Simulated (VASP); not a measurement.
# W (Im-3m) in VASP: relaxation of cell and atoms with PBE

Aim: the relaxation of cell and atoms of W with PBE.

Program: VASP 6.6.1. These are calculated values, not measurements. Logs are shortened: lines on timing, memory, paths and dates and some standing lists are left out, and cuts for length are marked.

## Step 1: The cell of the first run

Symmetry: Im-3m, No. 229, cubic system. The conventional cell has a = 3.185 Å, b = 3.185 Å, c = 3.185 Å, α = 90.00°, β = 90.00°, γ = 90.00°. W (site symmetry m-3m) has 14 W at 2.76 to 3.19 Å within 3.6 Å.

## Step 2: Relaxation of cell and atoms, PBE

The input, INCAR:

```
SYSTEM = W
PREC = Accurate ; ENCUT = 500
EDIFF = 1E-7 ; ISMEAR = 0
SIGMA = 0.1 ; LREAL = .FALSE.
LASPH = .TRUE. ; NELM = 120
ALGO = Normal ; ISIF = 3
LWAVE = .FALSE. ; LCHARG = .FALSE.
GGA = PE ; IBRION = 2
NSW = 100 ; EDIFFG = -0.002
GGA_COMPAT = .FALSE. ; NELMIN = 4
```

The input, KPOINTS:

```
regular mesh
0
G
  18 18 18
  0 0 0
```

The input, POSCAR:

```
W
1.0
   -1.5925604097      1.5925604097      1.5925604097
    1.5925604097     -1.5925604097      1.5925604097
    1.5925604097      1.5925604097     -1.5925604097
W
1
Direct
    0.0000000000      0.0000000000      0.0000000000
```

Potentials or basis: VASP PAW PBE potentials, release 64 (W_sv).

Run with:

```console
$ cat potpaw_PBE.64/W_sv/POTCAR > POTCAR
$ mpirun -np 1 vasp_std > vasp.out
```

OUTCAR:

```text
SYSTEM = W
   PREC = Accurate
   ENCUT = 500
   EDIFF = 1E-7
   ISMEAR = 0
   LREAL = .FALSE.
   LASPH = .TRUE.
   NELM = 120
   ISIF = 3
   GGA = PE
   IBRION = 2
   NSW = 100
   EDIFFG = -0.002
   NELMIN = 4

 ion  position               nearest neighbor table
   1  0.000  0.000  0.000-

  LATTYP: Found a body centered cubic cell.
 ALAT       =     3.1851208194

  Lattice vectors:

 A1 = (  -1.5925604097,   1.5925604097,   1.5925604097)
 A2 = (   1.5925604097,  -1.5925604097,   1.5925604097)
 A3 = (   1.5925604097,   1.5925604097,  -1.5925604097)

Analysis of symmetry for initial positions (statically):
=====================================================================
 Subroutine PRICEL returns:
 Original cell was already a primitive cell.

 Routine SETGRP: Setting up the symmetry group for a
 body centered cubic supercell.

 Subroutine GETGRP returns: Found 48 space group operations
 (whereof 48 operations were pure point group operations)
 out of a pool of 48 trial point group operations.

The static configuration has the point symmetry O_h .

Analysis of symmetry for dynamics (positions and initial velocities):
=====================================================================
 Subroutine PRICEL returns:
 Original cell was already a primitive cell.

 Routine SETGRP: Setting up the symmetry group for a
 body centered cubic supercell.

 Subroutine GETGRP returns: Found 48 space group operations
 (whereof 48 operations were pure point group operations)
 out of a pool of 48 trial point group operations.

The dynamic configuration has the point symmetry O_h .

 Subroutine INISYM returns: Found 48 space group operations
 (whereof 48 operations are pure point group operations),
 and found     1 'primitive' translations

----------------------------------------------------------------------------------------

                                     Primitive cell

  volume of cell :      16.1565

  direct lattice vectors                    reciprocal lattice vectors
    -1.592560410  1.592560410  1.592560410     0.000000000  0.313959833  0.313959833
     1.592560410 -1.592560410  1.592560410     0.313959833  0.000000000  0.313959833
     1.592560410  1.592560410 -1.592560410     0.313959833  0.313959833  0.000000000

  length of vectors
     2.758395544  2.758395544  2.758395544     0.444006254  0.444006254  0.444006254

  position of ions in fractional coordinates (direct lattice)
     0.000000000  0.000000000  0.000000000

  ion indices of the primitive-cell ions
   primitive index   ion index
                 1           1

----------------------------------------------------------------------------------------

 KPOINTS: regular mesh

Automatic generation of k-mesh.
 Grid dimensions read from file:
 generate k-points for:   18   18   18

 Generating k-lattice:

  Cartesian coordinates                     Fractional coordinates (reciprocal lattice)
     0.000000000  0.017442213  0.017442213     0.055555556  0.000000000  0.000000000
     0.017442213  0.000000000  0.017442213     0.000000000  0.055555556  0.000000000
     0.017442213  0.017442213  0.000000000     0.000000000  0.000000000  0.055555556

  Length of vectors
     0.024667014  0.024667014  0.024667014

  Shift w.r.t. Gamma in fractional coordinates (k-lattice)
     0.000000000  0.000000000  0.000000000

 Subroutine IBZKPT returns following result:
 ===========================================

 Found    195 irreducible k-points:

 Following reciprocal coordinates:
            Coordinates               Weight
  0.000000  0.000000  0.000000      1.000000
  0.055556  0.000000  0.000000     12.000000
  0.111111  0.000000  0.000000     12.000000
  0.166667  0.000000  0.000000     12.000000
  0.222222  0.000000  0.000000     12.000000
  0.277778  0.000000  0.000000     12.000000
[... 16 lines left out ...]
  0.333333  0.111111  0.000000     48.000000
  0.388889  0.111111  0.000000     48.000000
 [... further k-points ...]
   k-points           NKPTS =    195   k-points in BZ     NKDIM =    195   number of bands    NBANDS=     11
   number of dos      NEDOS =    301   number of ions     NIONS =      1
   total plane-waves  NPLWV =   8000
   dimension x,y,z NGX =    20 NGY =   20 NGZ =   20
   dimension x,y,z NGXF=    40 NGYF=   40 NGZF=   40
   ions per type =               1
   NGX,Y,Z   is equivalent  to a cutoff of  12.05, 12.05, 12.05 a.u.
   NGXF,Y,Z  is equivalent  to a cutoff of  24.11, 24.11, 24.11 a.u.
 SYSTEM =  W
   PREC   = accura    normal or accurate (medium, high low for compatibility)
   ISTART =      0    job   : 0-new  1-cont  2-samecut
   ICHARG =      2    charge: 1-file 2-atom 10-const
   ISPIN  =      1    spin polarized calculation?
   LNONCOLLINEAR =      F non collinear calculations
   LSORBIT =      F    spin-orbit coupling
   LASPH  =      T    aspherical Exc in radial PAW
   ENCUT  =  500.0 eV  36.75 Ry    6.06 a.u.   5.03  5.03  5.03*2*pi/ulx,y,z
   NELM   =    120;   NELMIN=  4; NELMDL= -5     # of ELM steps
   EDIFF  = 0.1E-06   stopping-criterion for ELM
   LREAL  =      F    real-space projection
   EDIFFG = -.2E-02   stopping-criterion for IOM
   NSW    =    100    number of steps for IOM
   IBRION =      2    ionic relax: 0-MD 1-quasi-New 2-CG
   NFREE  =      1    steps in history (QN), initial steepest desc. (CG)
   ISIF   =      3    stress and relaxation
   ISYM   =      2    0-nonsym 1-usesym 2-fastsym
   POTIM  = 0.5000    time-step for ionic-motion
   TEBEG  =    0.0;   TEEND  =   0.0 temperature during run
   PSTRESS=    0.0 pullay stress
   NELECT =      14.0000    total number of electrons
   NUPDOWN=      -1.0000    fix difference up-down
   EMIN   =  10.00;   EMAX   =-10.00  energy-range for DOS
   EFERMI =   0.00;   METHOD = LEGACY
   ISMEAR =     0;   SIGMA  =   0.10  broadening in eV -4-tet -1-fermi 0-gaus
   EFERMI_NEDOS =   21; number of points for ismear=-14 and -15
   IALGO  =     38    algorithm
   IMIX   =      4    mixing-type and parameters
     AMIX     =   0.40;   BMIX     =  1.00
     AMIX_MAG =   1.60;   BMIX_MAG =  1.00
  volume/ion in A,a.u.               =      16.16       109.03
  Fermi-wavevector in a.u.,A,eV,Ry     =   1.560756  2.949401 33.143226  2.435958
  Thomas-Fermi vector in A             =   2.663921
   LORBIT       =      0    0 simple, 1 ext, 2 COOP (PROOUT), +10 PAW based schemes
   GGA     = PE    functional components
   LHFCALC =     F    Hartree Fock is set to
   AEXX    =    0.0000 exact exchange contribution
   IVDW    =     0    specifies the selected vdW correction
   LEPSILON=     F    determine dielectric tensor
   LRPA    =     F    only Hartree local field effects (RPA)
 conjugate gradient relaxation of ions
 non-spin polarized calculation
 Gauss-broadening in eV      SIGMA  =   0.10
  energy-cutoff  :      500.00
  volume of cell :       16.16
 maximum number of plane-waves:       426
   NGX =  9   NGY =  9   NGZ =  9

--------------------------------------- Ionic step        1  -------------------------------------------

 number of electron      14.0000000 magnetization

 Free energy of the ion-electron system (eV)
  ---------------------------------------------------
  ext. energy  EPLUGINS =         0.00000000
  ---------------------------------------------------
  free energy    TOTEN  =       -12.95112709 eV

  energy without entropy =      -12.94754569  energy(sigma->0) =      -12.94933639

------------------------ aborting loop because EDIFF is reached ----------------------------------------

  FORCE on cell =-STRESS in cart. coord.  units (eV):
  Direction    XX          YY          ZZ          XY          YZ          ZX
  --------------------------------------------------------------------------------------
  -------------------------------------------------------------------------------------
  Total        0.0042017      0.0042017      0.0042017     -0.0000000     -0.0000000      0.0000000
  in kB        0.4166706      0.4166706      0.4166706     -0.0000000     -0.0000000      0.0000000
  external PRESSURE =       0.4166706 kB  Pullay stress =       0.0000000 kB
[... 55 lines left out ...]
  energy  without entropy=      -12.9475379896  energy(sigma->0) =      -12.94933065

--------------------------------------- Ionic step        3  -------------------------------------------

 number of electron      14.0000000 magnetization

 Free energy of the ion-electron system (eV)
  ---------------------------------------------------
  ext. energy  EPLUGINS =         0.00000000
  ---------------------------------------------------
  free energy    TOTEN  =       -12.95112727 eV

  energy without entropy =      -12.94754520  energy(sigma->0) =      -12.94933624

 E-fermi :  11.1671     XC(G=0): -13.5319

 val. band max:       11.1629293944   @ k =  -0.2778   0.3333   0.2222
 cond. band min:      11.1793282387   @ k =   0.5000   0.5000   0.2222
 fundamental gap:      0.0163988443
 Fermi energy:        11.1671050929

 k-point     1 :       0.0000    0.0000    0.0000
  band No.  band energies     occupation
      1     -63.0355      2.00000
      2     -26.6254      2.00000
      3     -26.6254      2.00000
      4     -26.6254      2.00000
      5       1.6372      2.00000
      6       9.9736      2.00000
      7       9.9736      2.00000
      8       9.9736      2.00000
      9      13.3866      0.00000
     10      13.3866      0.00000
     11      25.6410      0.00000
[... 309 lines left out ...]
 k-point    24 :       0.3889    0.1111    0.0000
  band No.  band energies     occupation
      1     -62.9124      2.00000
      2     -27.7595      2.00000
      3     -27.0522      2.00000
      4     -26.6850      2.00000
      5       5.4427      2.00000
      6       7.8405      2.00000
      7      10.5528      2.00000
      8      13.1523      0.00000
      9      14.4436      0.00000
     10      17.4306      0.00000
     11      21.8220      0.00000

 [... further k-points ...]

------------------------ aborting loop because EDIFF is reached ----------------------------------------

  FORCE on cell =-STRESS in cart. coord.  units (eV):
  Direction    XX          YY          ZZ          XY          YZ          ZX
  --------------------------------------------------------------------------------------
  -------------------------------------------------------------------------------------
  Total        0.0007439      0.0007439      0.0007439      0.0000000      0.0000000      0.0000000
  in kB        0.0737598      0.0737598      0.0737598      0.0000000      0.0000000      0.0000000
  external PRESSURE =       0.0737598 kB  Pullay stress =       0.0000000 kB
[... 16 lines left out ...]
  FREE ENERGIE OF THE ION-ELECTRON SYSTEM (eV)
  ---------------------------------------------------
  free  energy   TOTEN  =       -12.9511272747 eV

  energy  without entropy=      -12.9475452022  energy(sigma->0) =      -12.94933624

 reached required accuracy - stopping structural energy minimisation
```

It took 44 s on 1 thread of Intel Xeon 8481C, shared host; peak memory 0.15 GiB.

What came out:

| Property | Result |
| --- | --- |
| Free energy | -12.9511 eV |
| Relaxed volume | 16.16 Å³/atom |
| Relaxed cell | a = 2.758 Å, b = 2.758 Å, c = 2.758 Å, α = 109.47°, β = 109.47°, γ = 109.47° |
| Space group after relaxing (to 0.1 Å) | Im-3m (No. 229) |
| Energy gained by relaxing | 0.0 meV/atom |
| Ionic steps | 3 |
| Pressure after relaxing | 0.0 GPa |
| Band gap on the k mesh | zero (bands 7 and 8 overlap by 6.23 eV) |

Final structure:
```
CELL_PARAMETERS angstrom
-1.59262 1.59262 1.59262
1.59262 -1.59262 1.59262
1.59262 1.59262 -1.59262
ATOMIC_POSITIONS crystal
W 0.00000 0.00000 0.00000
```

Caveat: spin-orbit coupling is left out, which moves the levels of the heavy elements.
